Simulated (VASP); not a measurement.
# I (Fm-3m) in VASP: a series of runs

Runs on I. Level: PBE. Tasks: single point.

Everything below comes from runs of VASP 6.6.1. Logs are shortened: lines on timing, memory, paths and dates and some standing lists are left out, and cuts for length are marked.

### Step 1. The cell of the first run

Symmetry: Fm-3m, No. 225, cubic system. The conventional cell has a = 4.373 Å, b = 4.373 Å, c = 4.373 Å, α = 90.00°, β = 90.00°, γ = 90.00°. Within 4.1 Å of I (site symmetry m-3m) lie 12 I at 3.09 Å.

### Step 2. Single point, PBE

INCAR

```
SYSTEM = I
PREC = Accurate
ENCUT = 500
EDIFF = 1E-6
ISMEAR = -1
SIGMA = 0.1
LREAL = .FALSE.
LASPH = .TRUE.
NELM = 120
ALGO = Normal
ISIF = 2
LWAVE = .FALSE.
LCHARG = .FALSE.
GGA = PE
NBANDS = 10
GGA_COMPAT = .FALSE.
```

KPOINTS

```
regular mesh
0
G
  15 15 15
  0 0 0
```

POSCAR

```
I
1.0
    0.0000000000      2.1863085726      2.1863085726
    2.1863085726      0.0000000000      2.1863085726
    2.1863085726      2.1863085726      0.0000000000
I
1
Direct
    0.0000000000      0.0000000000      0.0000000000
```

Potentials or basis: VASP PAW PBE potentials, release 64 (I).

Started as:

```
cat potpaw_PBE.64/I/POTCAR > POTCAR
mpirun -np 1 vasp_std > vasp.out
```

OUTCAR:

```text
SYSTEM = I
   PREC = Accurate
   ENCUT = 500
   EDIFF = 1E-6
   ISMEAR = -1
   LREAL = .FALSE.
   LASPH = .TRUE.
   NELM = 120
   ISIF = 2
   GGA = PE

 ion  position               nearest neighbor table
   1  0.000  0.000  0.000-

  LATTYP: Found a face centered cubic cell.
 ALAT       =     4.3726171452

  Lattice vectors:

 A1 = (   0.0000000000,   2.1863085726,   2.1863085726)
 A2 = (   2.1863085726,   0.0000000000,   2.1863085726)
 A3 = (   2.1863085726,   2.1863085726,   0.0000000000)

Analysis of symmetry for initial positions (statically):
=====================================================================
 Subroutine PRICEL returns:
 Original cell was already a primitive cell.

 Routine SETGRP: Setting up the symmetry group for a
 face centered cubic supercell.

 Subroutine GETGRP returns: Found 48 space group operations
 (whereof 48 operations were pure point group operations)
 out of a pool of 48 trial point group operations.

The static configuration has the point symmetry O_h .

Analysis of symmetry for dynamics (positions and initial velocities):
=====================================================================
 Subroutine PRICEL returns:
 Original cell was already a primitive cell.

 Routine SETGRP: Setting up the symmetry group for a
 face centered cubic supercell.

 Subroutine GETGRP returns: Found 48 space group operations
 (whereof 48 operations were pure point group operations)
 out of a pool of 48 trial point group operations.

The dynamic configuration has the point symmetry O_h .

 Subroutine INISYM returns: Found 48 space group operations
 (whereof 48 operations are pure point group operations),
 and found     1 'primitive' translations

----------------------------------------------------------------------------------------

                                     Primitive cell

  volume of cell :      20.9009

  direct lattice vectors                    reciprocal lattice vectors
     0.000000000  2.186308573  2.186308573    -0.228695988  0.228695988  0.228695988
     2.186308573  0.000000000  2.186308573     0.228695988 -0.228695988  0.228695988
     2.186308573  2.186308573  0.000000000     0.228695988  0.228695988 -0.228695988

  length of vectors
     3.091907235  3.091907235  3.091907235     0.396113071  0.396113071  0.396113071

  position of ions in fractional coordinates (direct lattice)
     0.000000000  0.000000000  0.000000000

[... 77 lines left out ...]
   EDIFFG = 0.1E-04   stopping-criterion for IOM
   NSW    =      0    number of steps for IOM
   IBRION =     -1    ionic relax: 0-MD 1-quasi-New 2-CG
   NFREE  =      0    steps in history (QN), initial steepest desc. (CG)
   ISIF   =      2    stress and relaxation
   ISYM   =      2    0-nonsym 1-usesym 2-fastsym
   POTIM  = 0.5000    time-step for ionic-motion
   TEBEG  =    0.0;   TEEND  =   0.0 temperature during run
   PSTRESS=    0.0 pullay stress
   NELECT =       7.0000    total number of electrons
   NUPDOWN=      -1.0000    fix difference up-down
   EMIN   =  10.00;   EMAX   =-10.00  energy-range for DOS
   EFERMI =   0.00;   METHOD = LEGACY
   ISMEAR =    -1;   SIGMA  =   0.10  broadening in eV -4-tet -1-fermi 0-gaus
   EFERMI_NEDOS =   21; number of points for ismear=-14 and -15
   IALGO  =     38    algorithm
   IMIX   =      4    mixing-type and parameters
     AMIX     =   0.40;   BMIX     =  1.00
     AMIX_MAG =   1.60;   BMIX_MAG =  1.00
  volume/ion in A,a.u.               =      20.90       141.05
  Fermi-wavevector in a.u.,A,eV,Ry     =   1.136892  2.148415 17.585863  1.292524
  Thomas-Fermi vector in A             =   2.273598
   LORBIT       =      0    0 simple, 1 ext, 2 COOP (PROOUT), +10 PAW based schemes
   GGA     = PE    functional components
   LHFCALC =     F    Hartree Fock is set to
   AEXX    =    0.0000 exact exchange contribution
   IVDW    =     0    specifies the selected vdW correction
   LEPSILON=     F    determine dielectric tensor
   LRPA    =     F    only Hartree local field effects (RPA)
 non-spin polarized calculation
  energy-cutoff  :      500.00
  volume of cell :       20.90
 maximum number of plane-waves:       541
   NGX = 11   NGY = 11   NGZ = 11

 number of electron       7.0000000 magnetization

 Free energy of the ion-electron system (eV)
  ---------------------------------------------------
  ext. energy  EPLUGINS =         0.00000000
  ---------------------------------------------------
  free energy    TOTEN  =         0.17342707 eV

  energy without entropy =        0.19323827  energy(sigma->0) =        0.18333267

 E-fermi :  12.8414     XC(G=0): -11.5871

 val. band max:       12.8319861122   @ k =   0.4000   0.2000   0.0667
 cond. band min:      12.8486767484   @ k =  -0.4000   0.0667   0.0000
 fundamental gap:      0.0166906362
 Fermi energy:        12.8414094613

 k-point     1 :       0.0000    0.0000    0.0000
  band No.  band energies     occupation
      1      -5.4040      2.00000
      2      15.4998      0.00000
      3      15.4998      0.00000
      4      15.4998      0.00000
      5      22.2642      0.00000
      6      22.2642      0.00000
      7      22.2642      0.00000
      8      22.8870      0.00000
      9      24.6411      0.00000
     10      28.1404      0.00000
[... 287 lines left out ...]
 k-point    24 :       0.2000    0.1333    0.0000
  band No.  band energies     occupation
      1      -4.5091      2.00000
      2      11.9855      1.99962
      3      13.5186      0.00229
      4      13.8986      0.00005
      5      19.2677      0.00000
      6      21.4717      0.00000
      7      24.5734      0.00000
      8      25.0794      0.00000
      9      27.8365      0.00000
     10      27.8416      0.00000

 [... further k-points ...]

------------------------ aborting loop because EDIFF is reached ----------------------------------------

  FORCE on cell =-STRESS in cart. coord.  units (eV):
  Direction    XX          YY          ZZ          XY          YZ          ZX
  --------------------------------------------------------------------------------------
  -------------------------------------------------------------------------------------
  Total        6.0954519      6.0954519      6.0954519      0.0000000      0.0000000      0.0000000
  in kB      467.2530235    467.2530235    467.2530235      0.0000000      0.0000000      0.0000000
  external PRESSURE =     467.2530235 kB  Pullay stress =       0.0000000 kB

 VOLUME and BASIS-vectors are now :
 -----------------------------------------------------------------------------
  energy-cutoff  :      500.00
  volume of cell :       20.90
      direct lattice vectors                 reciprocal lattice vectors
     0.000000000  2.186308573  2.186308573    -0.228695988  0.228695988  0.228695988
     2.186308573  0.000000000  2.186308573     0.228695988 -0.228695988  0.228695988
     2.186308573  2.186308573  0.000000000     0.228695988  0.228695988 -0.228695988

 POSITION                                       TOTAL-FORCE (eV/Angst)
 -----------------------------------------------------------------------------------
      0.00000      0.00000      0.00000         0.000000     -0.000000      0.000000
 -----------------------------------------------------------------------------------
    total drift:                                0.000000     -0.000000     -0.000000

  FREE ENERGIE OF THE ION-ELECTRON SYSTEM (eV)
  ---------------------------------------------------
  free  energy   TOTEN  =         0.1734270713 eV

  energy  without entropy=        0.1932382679  energy(sigma->0) =        0.18333267
```

Wall time 14 s (1 thread of Intel Xeon 8481C, shared host); peak memory 0.15 GiB.

What came out:

| Item | Value |
| --- | --- |
| Free energy | 0.1734 eV |
| Pressure | 46.7 GPa |
| Band gap on the k mesh | zero (an odd number of electrons rules out a gap without spin polarisation) |

Caveat: the cell stands under pressure; spin-orbit coupling is left out, which moves the levels of the heavy elements; an odd number of electrons without spin polarisation forces a metal; a magnetic or distorted state may lie lower.

### Step 3. Single point, PBE (20.93 Å³/atom)

INCAR

```
SYSTEM = I
  PREC = Accurate
  ENCUT = 500
  EDIFF = 1E-6
  ISMEAR = -1
  SIGMA = 0.1
  LREAL = .FALSE.
  LASPH = .TRUE.
  NELM = 120
  ALGO = Normal
  ISIF = 2
  LWAVE = .FALSE.
  LCHARG = .TRUE.
  GGA = PE
  LELF = .TRUE.
  LVHAR = .TRUE.
  NBANDS = 10
  GGA_COMPAT = .FALSE.
```

KPOINTS is that of step 2.

POSCAR

```
I
1.0
    0.0000000000      2.1871838492      2.1871838492
    2.1871838492      0.0000000000      2.1871838492
    2.1871838492      2.1871838492      0.0000000000
I
1
Direct
    0.0000000000      0.0000000000      0.0000000000
```

Potentials or basis: VASP PAW PBE potentials, release 64 (I).

Started as:

```
cat potpaw_PBE.64/I/POTCAR > POTCAR
mpirun -np 1 vasp_std > vasp.out
```

It took 9.6 s on 1 thread of Intel Xeon 8481C, shared host; peak memory 0.15 GiB.

The run converged. Its results:

* Free energy: 0.1661 eV
* Pressure: 46.5 GPa
* Band gap on the k mesh: zero (an odd number of electrons rules out a gap without spin polarisation)

Levels at points of the mesh, in eV from the Fermi level:
```tsv
k point	band 1	band 2	band 3	band 4	band 5	band 6	band 7	band 8	band 9
(0.00, 0.00, 0.00)	-18.23	2.65	2.65	2.65	9.42	9.42	9.42	10.05	11.79
```

Caveat: the cell stands under pressure; spin-orbit coupling is left out, which moves the levels of the heavy elements; an odd number of electrons without spin polarisation forces a metal; a magnetic or distorted state may lie lower.
